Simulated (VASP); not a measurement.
Here is a VASP 6.6.1 calculation.

File POSCAR:

```
BeCdO2
1.0
    2.9825476744      0.0000000000      0.0000000000
    0.0000000000      2.9825476744      0.0000000000
    0.0000000000      0.0000000000      4.8164429285
Be O Cd
1 2 1
Direct
    0.0000000000      0.0000000000      0.0000000000
    0.0000000000      0.5000000000      0.1730311153
    0.5000000000      0.0000000000      0.8269688847
    0.5000000000      0.5000000000      0.5000000000
```

INCAR.step1

```
SYSTEM = BeCdO2
  PREC = Accurate
  ENCUT = 500
  EDIFF = 1E-8
  ISMEAR = 0
  SIGMA = 0.01
  LREAL = .False.
  LASPH = .True.
  NELM = 100
  ALGO = Normal
  LWAVE = .True.
  LCHARG = .False.
  METAGGA = R2SCAN
  LMIXTAU = .True.
```

Contents of INCAR.step2:

```
SYSTEM = BeCdO2
  PREC = Accurate
  ENCUT = 500
  EDIFF = 1E-8
  ISMEAR = 0
  SIGMA = 0.01
  LREAL = .False.
  LASPH = .True.
  NELM = 1
  ALGO = Exact
  LWAVE = .True.
  LCHARG = .False.
  METAGGA = R2SCAN
  LMIXTAU = .True.
  NBANDS = 69
  LOPTICS = .True.
  ISTART = 1
```

The input INCAR.step3:

```
SYSTEM = BeCdO2
  PREC = Accurate
  ENCUT = 500
  EDIFF = 1E-8
  ISMEAR = 0
  SIGMA = 0.01
  LREAL = .False.
  LASPH = .True.
  ALGO = EVGW0
  LWAVE = .False.
  LCHARG = .False.
  METAGGA = R2SCAN
  LMIXTAU = .True.
  NELMGW = 1
  NBANDS = 69
  ENCUTGW = 60
  NOMEGA = 48
  PRECFOCK = Fast
  ISTART = 1
  NBANDSGW = 21
```

Contents of KPOINTS:

```
regular mesh
0
Gamma
  4 4 2
  0 0 0
```

Potentials or basis: VASP PAW PBE potentials, release 64 (Be_GW, O_GW, Cd_GW).

Launch:

```sh
$ cat potpaw_PBE.64/Be_GW/POTCAR potpaw_PBE.64/O_GW/POTCAR potpaw_PBE.64/Cd_GW/POTCAR > POTCAR
$ cp INCAR.step1 INCAR
$ mpirun -np 1 vasp_std > vasp.out
$ cp INCAR.step2 INCAR
$ mpirun -np 1 vasp_std > vasp.out
$ cp INCAR.step3 INCAR
$ mpirun -np 1 vasp_std > vasp.out
```

(1) What does it give for the quasiparticle gap?

(2) Estimate the least direct quasiparticle gap.

(3) What does it give for the band gap on the k mesh, mean-field level?

## Answers

(1) 2.20 eV.

(2) 2.20 eV.

(3) 1.40 eV, direct.

Caveat: the k points lie up to 0.65 Å⁻¹ apart; bands, screening cutoff and mesh are small and nothing is extrapolated, so the quasiparticle values aren't converged.

Timing: the VASP run behind this (4 atoms in its input) took 2 min of wall time on one MPI rank of Intel Xeon 6975P-C (Granite Rapids). The host was shared with other jobs, which can slow a run.
